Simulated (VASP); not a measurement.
**NaH6: single point with PBE**

Crystal: NaH6.

```xyz
7
Lattice="3.4561 0.0000 0.0000 0.1250 4.8183 0.0000 0.0260 0.0961 4.9857" Properties=species:S:1:pos:R:3 pbc="T T T"
Na    1.8003    2.3781    2.2454
H     2.0739    4.5320    0.5772
H     1.5864    0.3675    0.4467
H     3.4640    0.3759    2.4510
H     3.5476    4.3965    2.4091
H     3.5039    2.5037    0.0667
H     3.5349    2.5506    4.2683
```

| Property | Result |
| --- | --- |
| Program | VASP 6.6.1 |
| Task | single point |
| Functional | PBE |
| Potentials or basis | VASP PAW PBE potentials, release 64 (Na_pv, H) |
| Cutoff | 500 eV |
| k mesh | 6 × 4 × 4 |
| Occupations | gaussian, width 0.1 eV |
| Spin | no spin polarisation |

```yaml
Pressure: 1.0 GPa
Largest_force: 0.081 eV/Å
Band_gap_on_the_k_mesh: zero (an odd number of electrons rules out a gap without spin polarisation)
```

Forces on the atoms (eV/Å):
```
Na  -0.014 -0.019  0.004
H   -0.008 -0.045 -0.018
H   -0.009  0.038  0.003
H    0.019  0.074  0.026
H    0.007 -0.040  0.011
H    0.005 -0.003  0.001
H    0.000 -0.004 -0.027
```

Stress tensor (GPa, compression positive):
```
0.05 0.08 0.00
0.08 1.26 0.11
0.00 0.11 1.59
```

Levels at points of the mesh, in eV from the Fermi level:
```tsv
k point	band 3	band 4	band 5	band 6	band 7	band 8	band 9	band 10
(0.00, 0.00, 0.00)	-25.64	-9.94	-8.05	-7.49	0.70	1.37	1.89	5.02
(0.50, 0.00, 0.00)	-25.68	-8.68	-8.31	-7.66	1.37	2.27	2.73	3.78
(0.00, 0.50, 0.00)	-25.64	-9.39	-8.72	-7.45	-0.64	1.37	3.13	5.26
(0.50, 0.50, 0.00)	-25.68	-8.40	-8.14	-8.05	0.65	1.32	2.99	3.37
(0.00, 0.00, 0.50)	-25.64	-9.44	-8.77	-7.36	-0.19	1.51	2.85	4.21
(0.50, 0.00, 0.50)	-25.68	-8.32	-8.31	-8.01	1.13	1.40	3.06	3.36
(0.00, 0.50, 0.50)	-25.64	-9.13	-8.60	-7.84	-2.05	3.03	3.59	5.63
(0.50, 0.50, 0.50)	-25.68	-8.32	-8.15	-8.00	-0.13	1.39	2.41	2.50
```

Run time: 53 s on 1 thread of Intel Xeon 8481C (shared host), peak memory 0.2 GiB.

Caveat: an odd number of electrons without spin polarisation forces a metal; a magnetic or distorted state may lie lower.
